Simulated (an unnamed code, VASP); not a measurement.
One calculation of GaSb, two programs

```
Ga Sb
1.0
     0.00000    2.90605    2.90605
     2.90605    0.00000    2.90605
     2.90605    2.90605    0.00000
Ga Sb
1 1
Direct
  0.00000 0.00000 0.00000
  0.75000 0.75000 0.75000
```

Change from the starting cell: strain -0.050 along x and y, -0.050 along z, atoms carried along.

Alike in both runs: task single point; functional PBE; k mesh 14 × 14 × 14; occupations gaussian, width 0.15 eV; no spin polarisation.

|  | VASP | unnamed code |
| --- | --- | --- |
| version | VASP 6.6.1 | unnamed code |
| potentials or method | VASP PAW PBE potentials, release 64 (Ga_d, Sb) | scalar-relativistic, plane waves, PAW |
| plane-wave cutoff (eV) | 520 | 420 |
| valence electrons in the cell | 18 | 28 |

|  | VASP | unnamed code | unnamed code less VASP |
| --- | --- | --- | --- |
| gap on the k mesh at the Fermi level (eV) | 0.61 | 0.62 | +0.016 |
| least direct gap on the mesh (eV) | 1.20 | 1.19 | -0.007 |
| pressure (GPa) | 14.6 | 14.5 | -0.13 |

The functional is the same, so the differences come from potentials, cutoffs and numerics. VASP's potentials hold 18 valence electrons a cell and the unnamed code's 28, so a difference there can come from the potentials and not from the codes.

Neither program's run includes spin-orbit coupling.

Run times:

- unnamed code: 2.3 s of wall time on 1 thread of an AMD EPYC 9R45 (Zen 5), started by `dft run input.yaml --threads 1 --pin off --max-ram 2560MiB --backend cpu --events-out ev --progress --plain --runs-dir out`.

Each time is that of a single run on a shared host, so it is rough. A time includes anything else that the run computed. The unnamed code was a development build. These times show the scale of the cost.
